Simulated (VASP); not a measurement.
Wanted: the native input for a VASP 6.6.1 run.

```yaml
Task: single point
Functional: PBE
Potentials_or_basis: VASP PAW PBE potentials, release 64 (Mo_sv, W_sv)
Cutoff: 520 eV
k_mesh: 14 × 14 × 8
Occupations: gaussian, width 0.1 eV
Spin: no spin polarisation
Dipole_correction: no
Further_INCAR_settings: ALGO = Fast; EDIFF = 1e-06; NBANDS = 36
```

The structure of Mo3W lies in POSCAR:

```
Mo3W
1.0
    3.1659417000      0.0000000000      0.0000000000
    0.0000000000      3.1659417000      0.0000000000
    0.0000000000      0.0000000000      6.3365004000
Mo W
3 1
Direct
    0.0000000000      0.0000000000      0.7506730000
    0.5000000000      0.5000000000      0.0000000000
    0.0000000000      0.0000000000      0.2493270000
    0.5000000000      0.5000000000      0.5000000000
```

These files were run (other wordings do the same):

INCAR

```
ALGO     = Fast           # electronic algorithm
EDIFF    = 1E-6           # SCF threshold, eV
ENCUT    = 520            # plane-wave cutoff, eV
GGA      = PE             # functional
ISIF     = 2              # what is computed and relaxed
ISMEAR   = 0              # smearing method
LASPH    = True           # aspherical terms in the spheres
LCHARG   = False          # write CHGCAR
LREAL    = False          # projectors in reciprocal space
LWAVE    = False          # write WAVECAR
NBANDS   = 36             # bands
NELM     = 80             # most SCF steps
PREC     = Accurate       # precision mode
SIGMA    = 0.1            # smearing width, eV
```

KPOINTS

```
k-points
0
Gamma
  14 14 8
```

Potentials or basis: VASP PAW PBE potentials, release 64 (Mo_sv, W_sv).

Launch:

```bash
$ cat potpaw_PBE.64/Mo_sv/POTCAR potpaw_PBE.64/W_sv/POTCAR > POTCAR
$ mpirun -np 1 vasp_std > vasp.out
```

It gave:

| Quantity | Value |
| --- | --- |
| Pressure | 0.5 GPa |
| Largest force | 0.010 eV/Å |
| Band gap on the k mesh | zero (bands 28 and 29 overlap by 1.90 eV) |

Caveat: spin-orbit coupling is left out, which moves the levels of the heavy elements.

Run time: 6.1 min on 1 thread of Intel(R) Xeon(R) Platinum 8375C CPU @ 2.90GHz (Ice Lake), with other jobs on the host, peak memory 0.42 GiB.
